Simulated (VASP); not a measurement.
Input of a VASP 6.6.1 run:

The input INCAR:

```
PREC     = Accurate       # precision mode
ENCUT    = 600            # plane-wave cutoff, eV
EDIFF    = 1E-7           # SCF threshold, eV
ISMEAR   = -1             # smearing method
SIGMA    = 0.1            # smearing width, eV
LREAL    = F              # projectors in reciprocal space
LASPH    = T              # aspherical terms in the spheres
NELM     = 200            # most SCF steps
ALGO     = Normal         # electronic algorithm
ISIF     = 3              # what is computed and relaxed
LWAVE    = F              # write WAVECAR
LCHARG   = F              # write CHGCAR
GGA      = CA             # functional
IBRION   = 2              # ionic algorithm
NSW      = 50             # ionic steps
EDIFFG   = -0.01          # ionic threshold
PSTRESS  = 100.0        
GGA_COMPAT= F            
NELMIN   = 4            
LMAXMIX  = 6              # l up to which the mixer works
```

Contents of KPOINTS:

```
regular mesh
0
Gamma
  7 7 7
```

The input POSCAR:

```
LaReN3
1.0
    3.9548900000      0.0000000000      0.0000000000
    0.0000000000      3.9548900000      0.0000000000
    0.0000000000      0.0000000000      3.9548900000
La Re N
1 1 3
Direct
    0.0000000000      0.0000000000      0.0000000000
    0.5000000000      0.5000000000      0.5000000000
    0.0000000000      0.5000000000      0.5000000000
    0.5000000000      0.0000000000      0.5000000000
    0.5000000000      0.5000000000      0.0000000000
```

Potentials or basis: VASP PAW LDA potentials, release 64 (La, Re, N).

Command:

```bash
$ cat potpaw_LDA.64/La/POTCAR potpaw_LDA.64/Re/POTCAR potpaw_LDA.64/N/POTCAR > POTCAR
$ mpirun -np 1 vasp_std > vasp.out
```

**Question.** Predict the relaxed cell.

**Answer.** a = 3.871 Å, b = 3.871 Å, c = 3.871 Å, α = 90.00°, β = 90.00°, γ = 90.00°.

**Question.** Predict the relaxed volume.

**Answer.** 11.60 Å³/atom.

Final structure:
```
La Re N
1.0
     3.87134    0.00000    0.00000
     0.00000    3.87134    0.00000
     0.00000    0.00000    3.87134
La Re N
1 1 3
Cartesian
  0.0000 0.0000 0.0000
  1.9357 1.9357 1.9357
  0.0000 1.9357 1.9357
  1.9357 0.0000 1.9357
  1.9357 1.9357 0.0000
```

Caveat: the cell is relaxed towards a set pressure, so the run minimises the enthalpy, not the energy; an odd number of electrons without spin polarisation forces a metal; a magnetic or distorted state may lie lower.

Run time: the LDA cell relaxation behind this (5 atoms in its input) took 92 s (wall time) on one MPI rank of Intel Xeon 8481C. The host was shared with other jobs, which can slow a run.
